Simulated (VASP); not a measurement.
Write the native input for VASP 6.6.1 that does the following.

```
Task                   : single point
Functional             : PBEsol
Potentials or basis    : VASP PAW PBE potentials, release 64 (O, H, Na_pv)
Cutoff                 : 520 eV
k mesh                 : 1 × 1 × 1
Occupations            : fermi-dirac, width 0.05 eV
Spin                   : no spin polarisation
Dipole correction      : no
Further INCAR settings : ALGO = Normal; EDIFF = 1e-06; NBANDS = 47
```

The structure of NaH13O7 lies in POSCAR:

```
NaH13O7
1.0
    6.6282230000      0.0000000000      0.0000000000
    0.0000000000      6.6282230000      0.0000000000
    0.0000000000      0.0000000000      6.6282230000
O H Na
7 13 1
Direct
    0.4059760814      0.4677875201      0.4014801554
    0.1910617672      0.7434571830      0.7605658410
    0.3248683697     -0.0872330337      0.3281422487
    0.7879487458      0.4048143824      0.2593757030
    0.6831997053     -0.0403124638      0.0948821426
    0.3642605265      0.3326080007      0.7815820319
    1.0044622820      0.7084402562      0.2441981810
    0.3544539766      0.6145236815      0.4207462543
    0.5619153127      0.4781372021      0.3614090836
    0.1124132365      0.7343295481      0.6351023495
    0.1595902854      0.8812316665      0.8118012927
    0.3400308046      0.0072568470      0.4317597643
    0.1780115123     -0.1343648215      0.2946792828
    0.8347335327      0.3266033747      0.3722566365
    0.8932710924      0.5774398357      0.2699667769
    0.5542812908     -0.0492137938      0.1766989433
    0.7334846761      0.0914573936      0.1519864374
    0.3769486935      0.4121466643      0.6523920514
    0.4916249800      0.2717017819      0.8120577717
    0.9089917464      0.8013912628      0.1778455553
    0.2581234820      0.5505246278      0.0396637228
```

These files were run (other wordings do the same):

INCAR

```
SYSTEM = NaH13O7
  PREC = Accurate
  ENCUT = 520
  EDIFF = 1E-6
  ISMEAR = -1
  SIGMA = 0.05
  LREAL = .FALSE.
  LASPH = .TRUE.
  NELM = 120
  ALGO = Normal
  ISIF = 2
  LWAVE = .FALSE.
  LCHARG = .FALSE.
  GGA = PS
  NBANDS = 47
  GGA_COMPAT = .FALSE.
```

KPOINTS

```
regular mesh
0
G
  1 1 1
  0 0 0
```

Potentials or basis: VASP PAW PBE potentials, release 64 (O, H, Na_pv).

Command:

```console
$ cat potpaw_PBE.64/O/POTCAR potpaw_PBE.64/H/POTCAR potpaw_PBE.64/Na_pv/POTCAR > POTCAR
$ mpirun -np 1 vasp_gam > vasp.out
```

Results of the run:

```yaml
Pressure: -1.8 GPa
Largest_force: 2.866 eV/Å
```

Caveat: the k points lie up to 0.95 Å⁻¹ apart, too coarse for converged energies, forces and pressures; the atoms stand as in a frame of molecular dynamics; the PAW data sets were made with another functional, which shifts forces and pressure a little.

Wall time 20 s on 1 thread of Intel Xeon 8481C, with other jobs on the host, peak memory 0.33 GiB.
